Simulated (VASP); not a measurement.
Wanted: the native input for a VASP 6.6.1 run.

* Task: single point
* Functional: RPBE
* Potentials or basis: VASP PAW PBE potentials, release 64 (Co)
* Cutoff: 520 eV
* k mesh: 13 × 13 × 13
* Occupations: fermi-dirac, width 0.05 eV
* Spin: collinear spin, ferromagnetic start
* Starting moments: [-1.833, -1.833] μB
* Dipole correction: no
* Further INCAR settings: ALGO = Normal; EDIFF = 1e-06; NBANDS = 20

The structure of Co lies in POSCAR:

```
Co
1.0
    2.8724763719      0.0000000000      0.0000000000
    0.0000000000      2.8724763719      0.0000000000
    0.0000000000      0.0000000000      2.8724763719
Co
2
Direct
    0.0000000000      0.0000000000      0.0000000000
    0.5000000000      0.5000000000      0.5000000000
```

This isn't the form of Co at room conditions, which is hcp.

The input as run:

INCAR

```
ALGO = Normal
EDIFF = 1E-6
ENCUT = 520
GGA = RP
ISIF = 2
ISMEAR = -1
ISPIN = 2
LASPH = T
LCHARG = F
LMAXMIX = 4
LORBIT = 11
LREAL = F
LWAVE = F
MAGMOM = -1.833 -1.833
NBANDS = 20
NELM = 150
PREC = Accurate
SIGMA = 0.05
```

KPOINTS

```
k-points
0
Gamma
  13 13 13
```

Potentials or basis: VASP PAW PBE potentials, release 64 (Co).

Launch:

```bash
$ cat potpaw_PBE.64/Co/POTCAR > POTCAR
$ mpirun -np 1 vasp_std > vasp.out
```

Results of the run:

| Quantity | Value |
| --- | --- |
| Pressure | -6.5 GPa |
| Net moment | -3.58 μB per cell |
| Site moments | Co -1.83 μB |
| Valence electrons inside the program's atomic spheres | Co 8.11 |

Caveat: the cell stands under tension; the PAW data sets were made with another functional, which shifts forces and pressure a little.

Run time: 53 s on 1 thread of Intel(R) Xeon(R) Platinum 8488C (Sapphire Rapids), on a shared host, peak memory 0.19 GiB.
